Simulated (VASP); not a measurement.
# SiO2 (P4_2/mnm) in VASP: single point with LDA

Aim: the single point of SiO2 with LDA.

Everything below comes from runs of VASP 6.6.1. Logs are shortened: lines on timing, memory, paths and dates and some standing lists are left out, and cuts for length are marked.

### Step 1. The cell of the first run

The structure is tetragonal, space group P4_2/mnm (No. 136). Conventional cell: a = 4.155 Å, b = 4.155 Å, c = 2.662 Å, α = 90.00°, β = 90.00°, γ = 90.00°. Within 2.3 Å of Si (site symmetry mmm) lie 6 O at 1.75 to 1.80 Å. O (site symmetry m2m) has 3 Si at 1.75 to 1.80 Å and 1 O at 2.28 Å within 2.3 Å.

### Step 2. Single point, LDA

INCAR reads:

```
SYSTEM = SiO2
  PREC = Accurate
  ENCUT = 600
  EDIFF = 1E-6
  ISMEAR = 0
  SIGMA = 0.05
  LREAL = .FALSE.
  LASPH = .TRUE.
  NELM = 120
  ALGO = Normal
  ISIF = 2
  LWAVE = .FALSE.
  LCHARG = .TRUE.
  GGA = CA
  LELF = .TRUE.
  LVHAR = .TRUE.
  NBANDS = 25
  GGA_COMPAT = .FALSE.
```

KPOINTS reads:

```
Automatic mesh
0
G
  6 6 8
  0 0 0
```

POSCAR reads:

```
SiO2
1.0
    4.1547670968      0.0000000000      0.0000000000
    0.0000000000      4.1547670968      0.0000000000
    0.0000000000      0.0000000000      2.6615051636
Si O
2 4
Direct
    0.5000000000      0.5000000000      0.5000000000
    0.0000000000      0.0000000000      0.0000000000
    0.6944280345      0.6944280345      0.0000000000
    0.1944280345      0.8055719655      0.5000000000
    0.3055719655      0.3055719655      0.0000000000
    0.8055719655      0.1944280345      0.5000000000
```

Potentials or basis: VASP PAW LDA potentials, release 64 (Si, O).

Run with:

```
> cat potpaw_LDA.64/Si/POTCAR potpaw_LDA.64/O/POTCAR > POTCAR
> mpirun -np 1 vasp_std > vasp.out
```

OUTCAR:

```text
SYSTEM = SiO2
   PREC = Accurate
   ENCUT = 600
   EDIFF = 1E-6
   ISMEAR = 0
   LREAL = .FALSE.
   LASPH = .TRUE.
   NELM = 120
   ISIF = 2
   GGA = CA

 ion  position               nearest neighbor table
   1  0.500  0.500  0.500-   3 1.75   5 1.75   3 1.75   5 1.75   4 1.80   6 1.80
   2  0.000  0.000  0.000-   4 1.75   6 1.75   4 1.75   6 1.75   5 1.80   3 1.80
   3  0.694  0.694  0.000-   1 1.75   1 1.75   2 1.80
   4  0.194  0.806  0.500-   2 1.75   2 1.75   1 1.80
   5  0.306  0.306  0.000-   1 1.75   1 1.75   2 1.80
   6  0.806  0.194  0.500-   2 1.75   2 1.75   1 1.80

  LATTYP: Found a simple tetragonal cell.
 ALAT       =     4.1547670968
 C/A-ratio  =     0.6405907002

  Lattice vectors:

 A1 = (   4.1547670968,   0.0000000000,   0.0000000000)
 A2 = (   0.0000000000,   4.1547670968,   0.0000000000)
 A3 = (   0.0000000000,   0.0000000000,   2.6615051636)

Analysis of symmetry for initial positions (statically):
=====================================================================
 Subroutine PRICEL returns:
 Original cell was already a primitive cell.

 Routine SETGRP: Setting up the symmetry group for a
 simple tetragonal supercell.

 Subroutine GETGRP returns: Found 16 space group operations
 (whereof  8 operations were pure point group operations)
 out of a pool of 16 trial point group operations.

The static configuration has the point symmetry D_2h.
 The point group associated with its full space group is D_4h.

Analysis of symmetry for dynamics (positions and initial velocities):
=====================================================================
 Subroutine PRICEL returns:
 Original cell was already a primitive cell.

 Routine SETGRP: Setting up the symmetry group for a
 simple tetragonal supercell.

 Subroutine GETGRP returns: Found 16 space group operations
 (whereof  8 operations were pure point group operations)
 out of a pool of 16 trial point group operations.

The dynamic configuration has the point symmetry D_2h.
 The point group associated with its full space group is D_4h.

 Subroutine INISYM returns: Found 16 space group operations
 (whereof  8 operations are pure point group operations),
 and found     1 'primitive' translations

----------------------------------------------------------------------------------------
[... 101 lines left out ...]
   EDIFF  = 0.1E-05   stopping-criterion for ELM
   LREAL  =      F    real-space projection
   EDIFFG = 0.1E-04   stopping-criterion for IOM
   NSW    =      0    number of steps for IOM
   IBRION =     -1    ionic relax: 0-MD 1-quasi-New 2-CG
   NFREE  =      0    steps in history (QN), initial steepest desc. (CG)
   ISIF   =      2    stress and relaxation
   ISYM   =      2    0-nonsym 1-usesym 2-fastsym
   POTIM  = 0.5000    time-step for ionic-motion
   TEBEG  =    0.0;   TEEND  =   0.0 temperature during run
   PSTRESS=    0.0 pullay stress
   NELECT =      32.0000    total number of electrons
   NUPDOWN=      -1.0000    fix difference up-down
   EMIN   =  10.00;   EMAX   =-10.00  energy-range for DOS
   EFERMI =   0.00;   METHOD = LEGACY
   ISMEAR =     0;   SIGMA  =   0.05  broadening in eV -4-tet -1-fermi 0-gaus
   EFERMI_NEDOS =   21; number of points for ismear=-14 and -15
   IALGO  =     38    algorithm
   IMIX   =      4    mixing-type and parameters
     AMIX     =   0.40;   BMIX     =  1.00
     AMIX_MAG =   1.60;   BMIX_MAG =  1.00
  volume/ion in A,a.u.               =       7.66        51.67
  Fermi-wavevector in a.u.,A,eV,Ry     =   1.451169  2.742311 28.652385  2.105891
  Thomas-Fermi vector in A             =   2.568697
   LORBIT       =      0    0 simple, 1 ext, 2 COOP (PROOUT), +10 PAW based schemes
   GGA     = CA    functional components
   LHFCALC =     F    Hartree Fock is set to
   AEXX    =    0.0000 exact exchange contribution
   IVDW    =     0    specifies the selected vdW correction
   LEPSILON=     F    determine dielectric tensor
   LRPA    =     F    only Hartree local field effects (RPA)
 non-spin polarized calculation
 Gauss-broadening in eV      SIGMA  =   0.05
  energy-cutoff  :      600.00
  volume of cell :       45.94
 maximum number of plane-waves:      1556
 NGX is ok and might be reduce to    36

 number of electron      31.9999998 magnetization

 Free energy of the ion-electron system (eV)
  ---------------------------------------------------
  ext. energy  EPLUGINS =         0.00000000
  ---------------------------------------------------
  free energy    TOTEN  =       -51.98635728 eV

  energy without entropy =      -51.98635728  energy(sigma->0) =      -51.98635728

 E-fermi :   8.6121     XC(G=0): -12.8030

 val. band max:        8.2954723512   @ k =   0.0000   0.0000   0.0000
 cond. band min:      14.1149085987   @ k =   0.0000   0.0000   0.0000
 fundamental gap:      5.8194362475
 Fermi energy:         8.6121347173

 k-point     1 :       0.0000    0.0000    0.0000
  band No.  band energies     occupation
      1     -14.2652      2.00000
      2     -10.4460      2.00000
      3     -10.4460      2.00000
      4     -10.1792      2.00000
      5      -2.7330      2.00000
      6       1.6987      2.00000
[... 661 lines left out ...]
     24      20.9817      0.00000
     25      21.7999      0.00000

 [... further k-points ...]

------------------------ aborting loop because EDIFF is reached ----------------------------------------

  FORCE on cell =-STRESS in cart. coord.  units (eV):
  Direction    XX          YY          ZZ          XY          YZ          ZX
  --------------------------------------------------------------------------------------
  -------------------------------------------------------------------------------------
  Total        0.0970103      0.0970103      0.3467981      0.0000000      0.0000000      0.0000000
  in kB        3.3830461      3.3830461     12.0939054      0.0000000      0.0000000      0.0000000
  external PRESSURE =       6.2866659 kB  Pullay stress =       0.0000000 kB

 VOLUME and BASIS-vectors are now :
 -----------------------------------------------------------------------------
  energy-cutoff  :      600.00
  volume of cell :       45.94
      direct lattice vectors                 reciprocal lattice vectors
     4.154767097  0.000000000  0.000000000     0.240687378  0.000000000  0.000000000
     0.000000000  4.154767097  0.000000000     0.000000000  0.240687378  0.000000000
     0.000000000  0.000000000  2.661505164     0.000000000  0.000000000  0.375727244

 POSITION                                       TOTAL-FORCE (eV/Angst)
 -----------------------------------------------------------------------------------
      2.07738      2.07738      1.33075        -0.000000      0.000000      0.000000
      0.00000      0.00000      0.00000        -0.000000      0.000000      0.000000
      2.88519      2.88519      0.00000         0.024703      0.024703      0.000000
      0.80780      3.34696      1.33075         0.024703     -0.024703     -0.000000
      1.26958      1.26958      0.00000        -0.024703     -0.024703     -0.000000
      3.34696      0.80780      1.33075        -0.024703      0.024703      0.000000
 -----------------------------------------------------------------------------------
    total drift:                                0.000000      0.000000      0.000000

  FREE ENERGIE OF THE ION-ELECTRON SYSTEM (eV)
  ---------------------------------------------------
  free  energy   TOTEN  =       -51.9863572838 eV

  energy  without entropy=      -51.9863572838  energy(sigma->0) =      -51.98635728
```

OSZICAR:

```text
N       E                     dE             d eps       ncg     rms          rms(c)
DAV:   1     0.143939630933E+03    0.14394E+03   -0.19175E+04  2500   0.139E+03
DAV:   2    -0.493413131033E+02   -0.19328E+03   -0.18598E+03  3172   0.296E+02
DAV:   3    -0.568585294584E+02   -0.75172E+01   -0.74852E+01  3347   0.551E+01
DAV:   4    -0.569073261686E+02   -0.48797E-01   -0.48783E-01  2932   0.516E+00
DAV:   5    -0.569076995965E+02   -0.37343E-03   -0.37338E-03  3350   0.435E-01    0.181E+01
DAV:   6    -0.520662658799E+02    0.48414E+01   -0.13496E+01  3159   0.246E+01    0.869E+00
DAV:   7    -0.520230365209E+02    0.43229E-01   -0.78098E-01  3119   0.502E+00    0.305E+00
DAV:   8    -0.519920963942E+02    0.30940E-01   -0.31597E-02  3137   0.149E+00    0.105E+00
DAV:   9    -0.519863599573E+02    0.57364E-02   -0.56983E-03  3156   0.576E-01    0.205E-01
DAV:  10    -0.519863563043E+02    0.36530E-05   -0.20850E-04  3151   0.105E-01    0.718E-02
DAV:  11    -0.519863573438E+02   -0.10395E-05   -0.19499E-05  3130   0.309E-02    0.195E-02
DAV:  12    -0.519863572838E+02    0.59985E-07   -0.92904E-07  2171   0.773E-03
   1 F= -.51986357E+02 E0= -.51986357E+02  d E =-.372770E-21
```

stdout:

```text
POSCAR found type information on POSCAR SiO
 POSCAR found :  2 types and       6 ions
 scaLAPACK will be used
 LDA part: xc-table for (Slater(with rela. corr.)+CA(PZ))
 , standard interpolation
 POSCAR, INCAR and KPOINTS ok, starting setup
 FFT: planning ... GRIDC
 FFT: planning ... GRID_SOFT
 FFT: planning ... GRID
 WAVECAR not read
 entering main loop
```

It took 32 s on 1 thread of Intel Xeon 8481C, shared host; peak memory 0.18 GiB.

Results:

```
Free energy            : -51.9864 eV
Pressure               : 0.6 GPa
Largest force          : 0.035 eV/Å
Band gap on the k mesh : 5.82 eV
```

Forces on the atoms (eV/Å):
```
Si   0.000  0.000  0.000
Si   0.000  0.000  0.000
O    0.025  0.025  0.000
O    0.025 -0.025  0.000
O   -0.025 -0.025  0.000
O   -0.025  0.025  0.000
```

Stress tensor (GPa, compression positive):
```
0.34 0.00 0.00
0.00 0.34 0.00
0.00 0.00 1.21
```

A k mesh can miss the band edges.
